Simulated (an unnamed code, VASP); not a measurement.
**Na3OsRu: VASP beside the unnamed code**

Contents of INCAR:

```
ALGO = Normal
EDIFF = 1E-6
ENCUT = 1130
GGA = PE
GGA_COMPAT = False
ISIF = 2
ISMEAR = 0
ISPIN = 2
LASPH = True
LCHARG = False
LMAXMIX = 4
LORBIT = 11
LREAL = False
LWAVE = False
MAGMOM = 0 0 0 1 1
NBANDS = 42
NELM = 200
PREC = Accurate
SIGMA = 0.1
```

KPOINTS

```
k-points
0
Gamma
  3 3 4
```

The input POSCAR:

```
Na3OsRu
1.0
    6.1617528535      0.0000000000      0.0000000000
   -3.0808764268      5.3362345030      0.0000000000
    0.0000000000      0.0000000000      4.5383764617
Na Ru Os
3 1 1
Direct
    0.5000000000      0.0000000000      0.5000000000
    0.0000000000      0.5000000000      0.5000000000
    0.5000000000      0.5000000000      0.5000000000
    0.0000000000      0.0000000000      0.0000000000
    0.0000000000      0.0000000000      0.5000000000
```

Input for the unnamed code:

```yaml
crystal:
  lattice:
    - [6.1617528535, 0.0, 0.0]
    - [-3.0808764268, 5.336234503, 0.0]
    - [0.0, 0.0, 4.5383764617]
  atoms:
    - { symbol: Na, position: [0.5, 0.0, 0.5] }
    - { symbol: Na, position: [0.0, 0.5, 0.5] }
    - { symbol: Na, position: [0.5, 0.5, 0.5] }
    - { symbol: Ru, position: [0.0, 0.0, 0.0], spin: 1.0 }
    - { symbol: Os, position: [0.0, 0.0, 0.5], spin: 1.0 }
basis:
  ecutwfc: 420
kpoints:
  mp_grid: { grid: [3, 3, 4] }
hamiltonian:
  xc: pbe
scf:
  occupations: { method: gaussian, width: 0.1 }
  lower_state_search: "off"
output:
  forces: true
  stress: true
  eigenvalues: true
  populations: true
magnetization:
  spin_polarized: true
```

Alike in both runs: task single point; functional PBE; k mesh 3 × 3 × 4; occupations gaussian, width 0.1 eV; collinear spin.

|  | VASP | unnamed code |
| --- | --- | --- |
| version | VASP 6.6.1 | unnamed code |
| potentials or method | VASP PAW PBE potentials, release 64 (Na_sv, Ru_sv, Os_sv_GW) | scalar-relativistic, plane waves, PAW |
| plane-wave cutoff (eV) | 1130 | 420 |
| valence electrons in the cell | 59 | 59 |

```tsv
	VASP	unnamed code	unnamed code less VASP
gap on the k mesh at the Fermi level (eV)	none	none	-
pressure (GPa)	0.3	0.5	+0.16
traceless stress, the component that is largest in VASP (GPa)	0.37	0.34	-0.035
net moment per atom (μB)	0.46	0.46	0.000
size of the moment on the site where the two differ most (μB)	0.78	0.57	-0.207
```

Site moments also hang on the region over which each program counts them. A gap of «none» marks a metal or a gap that the smearing closes. With one functional, cell and mesh, what is left measures potentials, basis and numerics.

The k mesh is coarse, so the values compare programs but aren't converged. Spin-orbit coupling is off throughout.

Run times:

|  | VASP | unnamed code |
| --- | --- | --- |
| wall time | not given | 24 s |
| run on | 1 core | 1 thread |
| processor | Intel Xeon Platinum 8488C (Sapphire Rapids) | Intel Xeon at 2.5 GHz (Skylake/Cascade Lake) |
| launch command | `mpirun -np 1 vasp_std > vasp.out` | `dft run input.yaml --threads 1 --pin off --max-ram 2560MiB --backend cpu --events-out ev --progress --plain --runs-dir out` |

Each run was timed once on a shared host, so it is rough. A run may also have computed things that aren't shown. The unnamed code was a development build.
